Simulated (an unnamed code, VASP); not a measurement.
**MgS in VASP and in the unnamed code**

```
CELL_PARAMETERS angstrom
0.01295 2.59744 2.59744
2.59744 0.01295 2.59744
2.59744 2.59744 0.01295
ATOMIC_POSITIONS crystal
Mg 0.00000 0.00000 0.00000
S 0.50000 0.50000 0.50000
```

Change from the starting cell: equal xy, yz and zx engineering shears of +0.5 %.

Alike in both runs: task relaxation of the atoms; functional PBEsol; k mesh 8 × 8 × 8; no spin polarisation.

|  | VASP | unnamed code |
| --- | --- | --- |
| version | VASP 6.6.1 | unnamed code |
| potentials or method | VASP PAW PBE potentials, release 64 (Mg, S), cutoff 520 eV | all-electron LAPW, scalar-relativistic |
| occupations | gaussian, width 0.01 eV | fixed |

The unnamed code gave:

```
gap on the k mesh at the Fermi level, each at its own relaxed structure (eV) : 2.70
```

What did VASP give for the same quantities?

gap on the k mesh at the Fermi level, each at its own relaxed structure (eV): 2.71.

VASP's potentials were made for PBE, not for PBEsol. The unnamed code ran all-electron here, and VASP with PAW potentials.

Noted on VASP's run: the relaxation stopped at its first step, so nothing moved.

Cost of the runs:

- unnamed code: 10 s of wall time on 1 thread of an Arm Neoverse V1, started by `dft run input.yaml --threads 1 --pin off --max-ram 3072MiB --backend cpu --events-out ev --progress --plain --runs-dir out`.

Each run was timed once on a host shared with other jobs, which can slow it. The unnamed code's time covers its whole relaxation. The unnamed code was a development build. These times show the scale of the cost.
